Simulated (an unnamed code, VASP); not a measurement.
Given: the input of a run of the unnamed code on PbS.

Contents of input.yaml:

```yaml
crystal:
  lattice:
    - [0.0, 2.96575, 2.96575]
    - [2.96575, 0.0, 2.96575]
    - [2.96575, 2.96575, 0.0]
  atoms:
    - { symbol: Pb, position: [0.0, 0.0, 0.0], spin: 0.5 }
    - { symbol: S, position: [0.5, 0.5, 0.5] }
hamiltonian:
  xc: pbesol
  pseudopotentials: { kind: paw }
  dispersion: d4
magnetization:
  spin_polarized: true
kpoints:
  mp_grid: { grid: [8, 8, 8] }
scf:
  occupations: { method: gaussian, width: 0.01 }
output:
  forces: true
  stress: true
relax:
  f_tol: 0.01
  max_steps: 40
  cell: { stress_tol: 0.05 }
```

Potentials or basis: unnamed-code PAW.

Command:

```bash
$ dft run input.yaml --threads 2 --pin off --max-ram 5632MiB --backend cpu --events-out ev --progress --plain --runs-dir out
```

Question: Translate it to VASP 6.6.1. Potentials there: VASP PAW PBE potentials, release 64 (Pb_d, S).

Answer: As run (the cutoff follows the program's own potentials):

File INCAR:

```
SYSTEM = PbS
ALGO = Normal
EDIFF = 1E-6
EDIFFG = -0.01
ENCUT = 600
GGA = PS
IBRION = 2
ISIF = 3
ISMEAR = 0
ISPIN = 2
IVDW = 13
LASPH = .True.
LCHARG = .False.
LORBIT = 11
LREAL = .False.
LWAVE = .False.
MAGMOM = 0.5 0
NELM = 150
NSW = 60
PREC = Accurate
SIGMA = 0.01
```

KPOINTS

```
k-points
0
Gamma
  8 8 8
  0 0 0
```

POSCAR

```
PbS
1.0
    0.0000000000      2.9657500000      2.9657500000
    2.9657500000      0.0000000000      2.9657500000
    2.9657500000      2.9657500000      0.0000000000
Pb S
1 1
Direct
    0.0000000000      0.0000000000      0.0000000000
    0.5000000000      0.5000000000      0.5000000000
```

Potentials or basis: VASP PAW PBE potentials, release 64 (Pb_d, S).

Command:

```sh
$ cat potpaw_PBE.64/Pb_d/POTCAR potpaw_PBE.64/S/POTCAR > POTCAR
$ mpirun -np 1 vasp_std > vasp.out
```

Both were run:

|  | VASP | unnamed code | unnamed code less VASP |
| --- | --- | --- | --- |
| net moment per atom (μB) | 0.00 | 0.00 | 0.000 |
| relaxed volume (Å³/atom) | 25.17 | 25.17 | -0.006 |
| relaxed length of the cell vector where the two differ most in proportion (Å) | 4.145 | 4.144 | -0.0003 |

VASP's potentials were made for PBE, not for PBEsol.

Neither program's run includes spin-orbit coupling. Noted on the unnamed code's run: the plane-wave basis is chosen anew once the cell has moved, so the energies of steps on either side of that aren't comparable.

Run times:

- unnamed code: 7.9 s of wall time on 2 threads of an Arm Neoverse V1, started by `dft run input.yaml --threads 2 --pin off --max-ram 5632MiB --backend cpu --events-out ev --progress --plain --runs-dir out`.

Each time is that of a single run on a host shared with other jobs, which can slow it. The unnamed code's time covers its whole relaxation, of 5 steps. The unnamed code was a development build. These times show the scale of the cost.
